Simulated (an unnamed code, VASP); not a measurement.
**Two plane-wave programs on PtSO**

```
CELL_PARAMETERS angstrom
3.34191 0.00000 0.00000
-1.67095 2.89418 0.00000
0.00000 0.00000 29.50338
ATOMIC_POSITIONS crystal
Pt 0.33333 0.66667 0.30432
O 0.66667 0.33333 0.34592
S 0.66667 0.33333 0.26491
```

Alike in both runs: task single point; functional r2SCANh; k mesh 6 × 6 × 1; no spin polarisation.

|  | VASP | unnamed code |
| --- | --- | --- |
| version | VASP 6.6.1 | unnamed code |
| potentials or method | VASP PAW PBE potentials, release 64 (Pt, O, S) | plane waves, PAW |
| plane-wave cutoff (eV) | 520 | 500 |
| occupations | gaussian, width 0.01 eV | fixed |
| valence electrons in the cell | 22 | 30 |

The unnamed code gave:

```
gap on the k mesh at the Fermi level (eV) : 1.29
rms of the force components (eV/Å)        : 0.113
```

**Question.** What did VASP give for the same quantities?

**Answer.** gap on the k mesh at the Fermi level (eV): 1.28; rms of the force components (eV/Å): 0.104.

VASP's potentials were made for PBE, not for r2SCANh. Atom by atom the forces differ by 0.022 eV/Å (rms over components). VASP's potentials hold 22 valence electrons a cell and the unnamed code's 30, so a difference there can come from the potentials and not from the codes. The unnamed code's warnings: stress exchange threshold loose, stress scf threshold loose, xc potential rough in thin density.

Spin-orbit coupling is off throughout.

Time and hardware:

- unnamed code: 43 s of wall time on 1 NVIDIA H100 GPU, with 2 threads of an AMD EPYC 7R13 (Zen 3).

Each time is that of a single run on a shared host, so it is rough. A time includes anything else that the run computed. The unnamed code was a development build.
